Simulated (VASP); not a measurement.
# Sn (P-1) in VASP: single point with PBEsol+D4

Aim: the single point of Sn with PBEsol+D4.

Everything below comes from runs of VASP 6.6.1. Logs are shortened: lines on timing, memory, paths and dates and some standing lists are left out, and cuts for length are marked.

## (1) The cell of the first run

The typed cell holds 1 atom: a = 3.375 Å, b = 3.427 Å, c = 3.440 Å, α = 118.91°, β = 117.19°, γ = 93.58°.

## (2) Single point, PBEsol+D4

INCAR reads:

```
SYSTEM = Sn
PREC = Accurate
ENCUT = 500
EDIFF = 1E-6
ISMEAR = 1
SIGMA = 0.15
LREAL = .False.
LASPH = .True.
NELM = 120
ALGO = Normal
ISIF = 2
LWAVE = .False.
LCHARG = .False.
GGA = PS
IVDW = 13
NBANDS = 13
GGA_COMPAT = .False.
```

KPOINTS reads:

```
Automatic mesh
0
Gamma
  7 7 8
  0 0 0
```

POSCAR reads:

```
Sn
1.0
   -1.7355329504      1.7442574429      2.3092860304
    1.7388184080     -1.7918464947      2.3478500904
    1.7508483914      1.8067412368     -2.3454260638
Sn
1
Direct
    0.0000000000      0.0000000000      0.0000000000
```

Potentials or basis: VASP PAW PBE potentials, release 64 (Sn_d).

On the command line:

```bash
cat potpaw_PBE.64/Sn_d/POTCAR > POTCAR
mpirun -np 1 vasp_std > vasp.out
```

OUTCAR:

```text
SYSTEM = Sn
   PREC = Accurate
   ENCUT = 500
   EDIFF = 1E-6
   ISMEAR = 1
   LREAL = .False.
   LASPH = .True.
   NELM = 120
   ISIF = 2
   GGA = PS
   IVDW = 13

 ion  position               nearest neighbor table
   1  0.000  0.000  0.000-

  LATTYP: Found a triclinic cell.
 ALAT       =     7.4490456320
 B/A-ratio  =     0.6252318281
 C/A-ratio  =     0.4684760439
 COS(alpha) =     0.0013563982
 COS(beta)  =     0.2334664609
 COS(gamma) =     0.9430259098

  Lattice vectors:

 A1 = (  -1.7421038656,   1.8394355465,  -7.0049862112)
 A2 = (  -0.0032854576,   0.0475890518,  -4.6571361208)
 A3 = (  -3.4896667994,  -0.0148947421,  -0.0024240266)

Analysis of symmetry for initial positions (statically):
=====================================================================
 Subroutine PRICEL returns:
 Original cell was already a primitive cell.

 Routine SETGRP: Setting up the symmetry group for a
 triclinic supercell.

 Subroutine GETGRP returns: Found  2 space group operations
 (whereof  2 operations were pure point group operations)
 out of a pool of  2 trial point group operations.

The static configuration has the point symmetry S_2 .

Analysis of symmetry for dynamics (positions and initial velocities):
=====================================================================
 Subroutine PRICEL returns:
 Original cell was already a primitive cell.

 Routine SETGRP: Setting up the symmetry group for a
 triclinic supercell.

 Subroutine GETGRP returns: Found  2 space group operations
 (whereof  2 operations were pure point group operations)
 out of a pool of  2 trial point group operations.

The dynamic configuration has the point symmetry S_2 .

 Subroutine INISYM returns: Found  2 space group operations
 (whereof  2 operations are pure point group operations),
 and found     1 'primitive' translations

----------------------------------------------------------------------------------------

                                     Primitive cell

  volume of cell :      28.8516

  direct lattice vectors                    reciprocal lattice vectors
    -1.735532950  1.744257443  2.309286030    -0.001362631  0.283831664  0.217625539
     1.738818408 -1.791846495  2.347850090     0.286407243  0.000948110  0.214531874
     1.750848391  1.806741237 -2.345426064     0.285361613  0.280407268  0.002664035

  length of vectors
     3.374508945  3.427331814  3.439594076     0.357663452  0.357846242  0.400083221

  position of ions in fractional coordinates (direct lattice)
     0.000000000  0.000000000  0.000000000

  ion indices of the primitive-cell ions
   primitive index   ion index
                 1           1

----------------------------------------------------------------------------------------

 KPOINTS: Automatic mesh

Automatic generation of k-mesh.
 Grid dimensions read from file:
 generate k-points for:    7    7    8

 Generating k-lattice:

  Cartesian coordinates                     Fractional coordinates (reciprocal lattice)
    -0.000194662  0.040547381  0.031089363     0.142857143  0.000000000  0.000000000
     0.040915320  0.000135444  0.030647411    -0.000000000  0.142857143  0.000000000
     0.035670202  0.035050909  0.000333004     0.000000000 -0.000000000  0.125000000

  Length of vectors
     0.051094779  0.051120892  0.050010403

  Shift w.r.t. Gamma in fractional coordinates (k-lattice)
     0.000000000  0.000000000  0.000000000

 Subroutine IBZKPT returns following result:
 ===========================================

 Found    197 irreducible k-points:

 Following reciprocal coordinates:
            Coordinates               Weight
  0.000000  0.000000  0.000000      1.000000
  0.142857  0.000000  0.000000      2.000000
  0.285714 -0.000000  0.000000      2.000000
  0.428571  0.000000  0.000000      2.000000
 -0.000000  0.142857  0.000000      2.000000
  0.142857  0.142857  0.000000      2.000000
[... 16 lines left out ...]
 -0.428571  0.428571  0.000000      2.000000
 -0.285714  0.428571 -0.000000      2.000000
 [... further k-points ...]
   k-points           NKPTS =    197   k-points in BZ     NKDIM =    197   number of bands    NBANDS=     13
   number of dos      NEDOS =    301   number of ions     NIONS =      1
   total plane-waves  NPLWV =  21952
   dimension x,y,z NGX =    28 NGY =   28 NGZ =   28
   dimension x,y,z NGXF=    56 NGYF=   56 NGZF=   56
   ions per type =               1
   NGX,Y,Z   is equivalent  to a cutoff of  13.79, 13.58, 13.53 a.u.
   NGXF,Y,Z  is equivalent  to a cutoff of  27.59, 27.16, 27.07 a.u.
 SYSTEM =  Sn
   PREC   = accura    normal or accurate (medium, high low for compatibility)
   ISTART =      0    job   : 0-new  1-cont  2-samecut
   ICHARG =      2    charge: 1-file 2-atom 10-const
   ISPIN  =      1    spin polarized calculation?
   LNONCOLLINEAR =      F non collinear calculations
   LSORBIT =      F    spin-orbit coupling
   LASPH  =      T    aspherical Exc in radial PAW
   ENCUT  =  500.0 eV  36.75 Ry    6.06 a.u.   6.15  6.25  6.27*2*pi/ulx,y,z
   NELM   =    120;   NELMIN=  2; NELMDL= -5     # of ELM steps
   EDIFF  = 0.1E-05   stopping-criterion for ELM
   LREAL  =      F    real-space projection
   EDIFFG = 0.1E-04   stopping-criterion for IOM
   NSW    =      0    number of steps for IOM
   IBRION =     -1    ionic relax: 0-MD 1-quasi-New 2-CG
   NFREE  =      0    steps in history (QN), initial steepest desc. (CG)
   ISIF   =      2    stress and relaxation
   ISYM   =      2    0-nonsym 1-usesym 2-fastsym
   POTIM  = 0.5000    time-step for ionic-motion
   TEBEG  =    0.0;   TEEND  =   0.0 temperature during run
   PSTRESS=    0.0 pullay stress
   NELECT =      14.0000    total number of electrons
   NUPDOWN=      -1.0000    fix difference up-down
   EMIN   =  10.00;   EMAX   =-10.00  energy-range for DOS
   EFERMI =   0.00;   METHOD = LEGACY
   ISMEAR =     1;   SIGMA  =   0.15  broadening in eV -4-tet -1-fermi 0-gaus
   EFERMI_NEDOS =   21; number of points for ismear=-14 and -15
   IALGO  =     38    algorithm
   IMIX   =      4    mixing-type and parameters
     AMIX     =   0.40;   BMIX     =  1.00
     AMIX_MAG =   1.60;   BMIX_MAG =  1.00
  volume/ion in A,a.u.               =      28.85       194.70
  Fermi-wavevector in a.u.,A,eV,Ry     =   1.286454  2.431045 22.517142  1.654963
  Thomas-Fermi vector in A             =   2.418527
   LORBIT       =      0    0 simple, 1 ext, 2 COOP (PROOUT), +10 PAW based schemes
   GGA     = PS    functional components
   LHFCALC =     F    Hartree Fock is set to
   AEXX    =    0.0000 exact exchange contribution
   IVDW    =    13    specifies the selected vdW correction
   LEPSILON=     F    determine dielectric tensor
   LRPA    =     F    only Hartree local field effects (RPA)
 non-spin polarized calculation
 Methfessel and Paxton  Order N= 1 SIGMA  =   0.15
  energy-cutoff  :      500.00
  volume of cell :       28.85
 maximum number of plane-waves:       749
 NGX is ok and might be reduce to    28

 number of electron      13.9999999 magnetization

 Free energy of the ion-electron system (eV)
  ---------------------------------------------------
  ext. energy  EPLUGINS =         0.00000000
  ---------------------------------------------------
  free energy    TOTEN  =        -4.20239351 eV

  energy without entropy =       -4.20179874  energy(sigma->0) =       -4.20219525

 E-fermi :   7.2899     XC(G=0): -10.2230

 val. band max:        7.2783302383   @ k =   0.2857   0.2857   0.5000
 cond. band min:       7.2923798184   @ k =  -0.4286   0.1429   0.1250
 fundamental gap:      0.0140495801
 Fermi energy:         7.2899317402

 k-point     1 :       0.0000    0.0000    0.0000
  band No.  band energies     occupation
      1     -14.1569      2.00000
      2     -14.1438      2.00000
      3     -14.1117      2.00000
      4     -14.0907      2.00000
      5     -14.0568      2.00000
      6      -3.4489      2.00000
      7      14.1332      0.00000
      8      14.6157      0.00000
      9      14.6983      0.00000
     10      17.9063      0.00000
     11      18.3453      0.00000
     12      18.9127      0.00000
     13      19.1168      0.00000

 k-point     2 :       0.1429    0.0000    0.0000
  band No.  band energies     occupation
      1     -14.1455      2.00000
      2     -14.1298      2.00000
      3     -14.1107      2.00000
      4     -14.0861      2.00000
      5     -14.0593      2.00000
      6      -3.0448      2.00000
      7      11.5079      0.00000
      8      13.8452      0.00000
      9      13.9852      0.00000
     10      16.8642      0.00000
     11      19.1445      0.00000
     12      19.4973      0.00000
     13      20.2370      0.00000

 k-point     3 :       0.2857   -0.0000    0.0000
  band No.  band energies     occupation
      1     -14.1335      2.00000
      2     -14.1287      2.00000
      3     -14.1132      2.00000
      4     -14.0488      2.00000
      5     -14.0435      2.00000
      6      -1.8389      2.00000
      7       7.2547      1.38544
      8      12.9206      0.00000
      9      13.3745      0.00000
     10      16.5034      0.00000
     11      18.0954      0.00000
     12      18.3111      0.00000
     13      20.0438      0.00000
[... 305 lines left out ...]
 k-point    23 :      -0.4286    0.4286    0.0000
  band No.  band energies     occupation
      1     -14.2083      2.00000
      2     -14.1562      2.00000
      3     -14.0191      2.00000
      4     -14.0108      2.00000
      5     -13.9880      2.00000
      6       1.0655      2.00000
      7       4.9572      2.00000
      8       9.3804     -0.00000
      9       9.9410     -0.00000
     10      12.8546      0.00000
     11      13.3525      0.00000
     12      25.8252      0.00000
     13      26.4251      0.00000

 k-point    24 :      -0.2857    0.4286   -0.0000
  band No.  band energies     occupation
      1     -14.1806      2.00000
      2     -14.1344      2.00000
      3     -14.0500      2.00000
      4     -14.0303      2.00000
      5     -14.0091      2.00000
      6      -0.0097      2.00000
      7       6.6248      2.00000
      8       8.5822     -0.00000
      9      10.1742     -0.00000
     10      13.5832      0.00000
     11      16.2807      0.00000
     12      22.1751      0.00000
     13      25.4224      0.00000

 [... further k-points ...]

------------------------ aborting loop because EDIFF is reached ----------------------------------------

  DFT-D4 for vdW energy calculation

  Edisp (eV):   -0.23180

  FORCE on cell =-STRESS in cart. coord.  units (eV):
  Direction    XX          YY          ZZ          XY          YZ          ZX
  --------------------------------------------------------------------------------------
  -------------------------------------------------------------------------------------
  Total      -0.73683    -0.86817    -1.00054     0.10102     0.13767     0.02210
  in kB     -40.91745   -48.21102   -55.56173     5.60967     7.64528     1.22748
  external pressure =      -48.23 kB  Pullay stress =        0.00 kB

 VOLUME and BASIS-vectors are now :
 -----------------------------------------------------------------------------
  energy-cutoff  :      500.00
  volume of cell :       28.85
      direct lattice vectors                 reciprocal lattice vectors
    -1.735532950  1.744257443  2.309286030    -0.001362631  0.283831664  0.217625539
     1.738818408 -1.791846495  2.347850090     0.286407243  0.000948110  0.214531874
     1.750848391  1.806741237 -2.345426064     0.285361613  0.280407268  0.002664035

 POSITION                                       TOTAL-FORCE (eV/Angst)
 -----------------------------------------------------------------------------------
      0.00000      0.00000      0.00000         0.000000      0.000000      0.000000
 -----------------------------------------------------------------------------------
    total drift:                                0.000000     -0.000000     -0.000000

  FREE ENERGIE OF THE ION-ELECTRON SYSTEM (eV)
  ---------------------------------------------------
  free  energy   TOTEN  =        -4.4341892759 eV

  energy  without entropy=       -4.4335944989  energy(sigma->0) =       -4.43399102
```

It took 47 s on 1 thread of Intel Xeon 8481C, shared host; peak memory 0.2 GiB.

What came out:

* Free energy: -4.4342 eV
* Pressure: -4.8 GPa
* Band gap on the k mesh: zero (bands 7 and 8 overlap by 8.67 eV)
* Dispersion energy per atom: -0.232 eV

Levels at points of the mesh, in eV from the Fermi level:
| k point | band 5 | band 6 | band 7 | band 8 | band 9 | band 10 |
| --- | --- | --- | --- | --- | --- | --- |
| (0.00, 0.00, 0.00) | -21.35 | -10.74 | 6.84 | 7.33 | 7.41 | 10.62 |
| (0.00, 0.00, 0.50) | -21.27 | -5.34 | -3.61 | 2.06 | 2.60 | 5.52 |

Caveat: the cell stands under tension; the PAW data sets were made with another functional, which shifts forces and pressure a little; spin-orbit coupling is left out, which moves the levels of the heavy elements.
